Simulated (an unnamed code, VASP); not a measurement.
## ScGa3: VASP beside the unnamed code

INCAR

```
ALGO = Normal
EDIFF = 1E-7
EDIFFG = -0.001
ENCUT = 600
IBRION = 2
ISIF = 3
ISMEAR = -1
LASPH = T
LCHARG = F
LREAL = F
LWAVE = F
NELM = 100
NSW = 80
PREC = Accurate
SIGMA = 0.15
```

KPOINTS

```
k-points
0
Gamma
  10 10 10
```

POSCAR

```
ScGa3
1.0
    3.9983072864      0.0000000000      0.0000000000
    0.0000000000      3.9983072864      0.0000000000
    0.0000000000      0.0000000000      3.9983072864
Sc Ga
1 3
Direct
    0.0000000000      0.0000000000      0.0000000000
    0.0000000000      0.5000000000      0.5000000000
    0.5000000000      0.0000000000      0.5000000000
    0.5000000000      0.5000000000      0.0000000000
```

Input for the unnamed code:

```yaml
crystal:
  lattice:
    - [3.9983072864, 0.0, 0.0]
    - [0.0, 3.9983072864, 0.0]
    - [0.0, 0.0, 3.9983072864]
  atoms:
    - { symbol: Sc, position: [0.0, 0.0, 0.0] }
    - { symbol: Ga, position: [0.0, 0.5, 0.5] }
    - { symbol: Ga, position: [0.5, 0.0, 0.5] }
    - { symbol: Ga, position: [0.5, 0.5, 0.0] }
basis:
  ecutwfc: 420
kpoints:
  mp_grid: { grid: [10, 10, 10] }
hamiltonian:
  xc: lda
scf:
  occupations: { method: fermi_dirac, width: 0.15 }
output:
  forces: true
  stress: true
  eigenvalues: true
relax:
  adjacent_minimum: "off"
  f_tol: 0.001
  max_steps: 60
  cell: { stress_tol: 0.01 }
```

Alike in both runs: task relaxation of cell and atoms; functional LDA; k mesh 10 × 10 × 10; occupations fermi-dirac, width 0.15 eV; no spin polarisation.

```csv
,VASP,unnamed code
version,VASP 6.6.1,unnamed code
potentials or method,"VASP PAW LDA potentials, release 64 (Sc_sv, Ga_d)","scalar-relativistic, plane waves, PAW"
plane-wave cutoff (eV),600,420
valence electrons in the cell,50,50
```

|  | VASP | unnamed code | unnamed code less VASP |
| --- | --- | --- | --- |
| gap on the k mesh at the Fermi level, each at its own relaxed structure (eV) | none | none | - |
| relaxed volume (Å³/atom) | 16.04 | 15.99 | -0.049 |
| relaxed length of the cell vector where the two differ most in proportion (Å) | 4.003 | 3.999 | -0.0041 |

LDA's correlation is that of Perdew and Zunger in VASP and of Perdew and Wang (1992) in the unnamed code. A gap of «none» marks a metal or a gap that the smearing closes.

How long it took:

|  | VASP | unnamed code |
| --- | --- | --- |
| wall time | not given | 24 s |
| run on | 1 core | 1 thread |
| processor | Intel Xeon Platinum 8488C (Sapphire Rapids) | Arm Neoverse V2 |
| launch command | `mpirun -np 1 vasp_std > vasp.out` | `dft run input.yaml --threads 1 --pin off --max-ram 3072MiB --backend cpu --events-out ev --progress --plain --runs-dir out` |

Each run was timed once on a shared host, so it is rough. The unnamed code's time covers its whole relaxation, of 4 steps. The unnamed code was a development build. These times show the scale of the cost.
